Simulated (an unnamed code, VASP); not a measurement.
**AgI in VASP and in the unnamed code**

```xyz
4
Lattice="4.5591 0.0000 0.0000 -2.2795 3.9483 0.0000 0.0000 0.0000 7.4540" Properties=species:S:1:pos:R:3 pbc="T T T"
Ag    2.2795    1.3161    4.6777
Ag    0.0000    2.6322    0.9508
I     2.2795    1.3161    0.0182
I     0.0000    2.6322    3.7452
```

Alike in both runs: functional PBEsol; k mesh 8 × 8 × 4; occupations fermi-dirac, width 0.1 eV; no spin polarisation.

The unnamed code relaxed the structure, and its values are those at the end. VASP's run is a single point on that final structure, the one shown.

|  | VASP | unnamed code |
| --- | --- | --- |
| version | VASP 6.6.1 | unnamed code |
| potentials or method | VASP PAW PBE potentials, release 64 (Ag, I) | PAW with the unnamed code's default frozen-core files, scalar-relativistic |
| plane-wave cutoff (eV) | 500 | 420 |
| valence electrons in the cell | 36 | 72 |

```tsv
	VASP	unnamed code	unnamed code less VASP
pressure (GPa)	0.0	0.0	+0.04
```

VASP's potentials were made for PBE, not for PBEsol. With one functional, cell and mesh, what is left measures potentials, basis and numerics. VASP's potentials hold 36 valence electrons a cell and the unnamed code's 72, so a difference there can come from the potentials and not from the codes.

Spin-orbit coupling is off throughout.

How long it took:

- unnamed code: 55 s of wall time on 1 thread of an Intel Xeon Platinum 8488C (Sapphire Rapids), started by `dft run input.yaml --threads 1 --pin off --max-ram 3072MiB --backend cpu --events-out ev --progress --plain --runs-dir out`.

Each run was timed once on a shared host, so it is rough. The unnamed code's time covers its whole relaxation, of 5 steps. The unnamed code was a development build. These times show the scale of the cost.
